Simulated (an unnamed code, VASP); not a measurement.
## Na5Os3: VASP beside the unnamed code

```
CELL_PARAMETERS angstrom
-3.28760 3.28760 3.28760
3.28760 -3.28760 3.28760
3.28760 3.28760 -3.28760
ATOMIC_POSITIONS crystal
Na 0.00000 0.00000 0.00000
Na 0.00000 0.00000 0.50000
Na 0.00000 0.50000 0.00000
Na 0.50000 0.00000 0.00000
Na 0.50000 0.50000 0.50000
Os 0.00000 0.50000 0.50000
Os 0.50000 0.50000 0.00000
Os 0.50000 0.00000 0.50000
```

Change from the starting cell: species swapped into the Fe5Co3 type (Im-3m, No. 229).

Alike in both runs: task single point; functional PBE; k mesh 4 × 4 × 4; occupations gaussian, width 0.1 eV; collinear spin.

|  | VASP | unnamed code |
| --- | --- | --- |
| version | VASP 6.6.1 | unnamed code |
| potentials or method | VASP PAW PBE potentials, release 64 (Na_pv, Os) | scalar-relativistic, plane waves, PAW |
| plane-wave cutoff (eV) | 600 | 420 |
| valence electrons in the cell | 59 | 93 |

```csv
,VASP,unnamed code,unnamed code less VASP
gap on the k mesh at the Fermi level (eV),none,none,-
pressure (GPa),5.0,4.9,-0.03
net moment per atom (μB),0.70,0.70,0.000
size of the moment on the site where the two differ most (μB),1.80,1.65,-0.155
```

Site moments also hang on the region over which each program counts them. A gap of «none» marks a metal or a gap that the smearing closes. With one functional, cell and mesh, what is left measures potentials, basis and numerics. VASP's potentials hold 59 valence electrons a cell and the unnamed code's 93, so a difference there can come from the potentials and not from the codes.

Spin-orbit coupling is off throughout.

Cost of the runs:

|  | VASP | unnamed code |
| --- | --- | --- |
| wall time | not given | 10 s |
| run on | 1 core | 1 thread |
| processor | Intel Xeon 8259CL | Arm Neoverse V2 |
| launch command | `mpirun -np 1 vasp_std > vasp.out` | `dft run input.yaml --threads 1 --pin off --max-ram 2048MiB --backend cpu --events-out ev --progress --plain --runs-dir out` |

Each time is that of a single run on a host shared with other jobs, which can slow it. A run may also have computed things that aren't shown. The unnamed code was a development build.
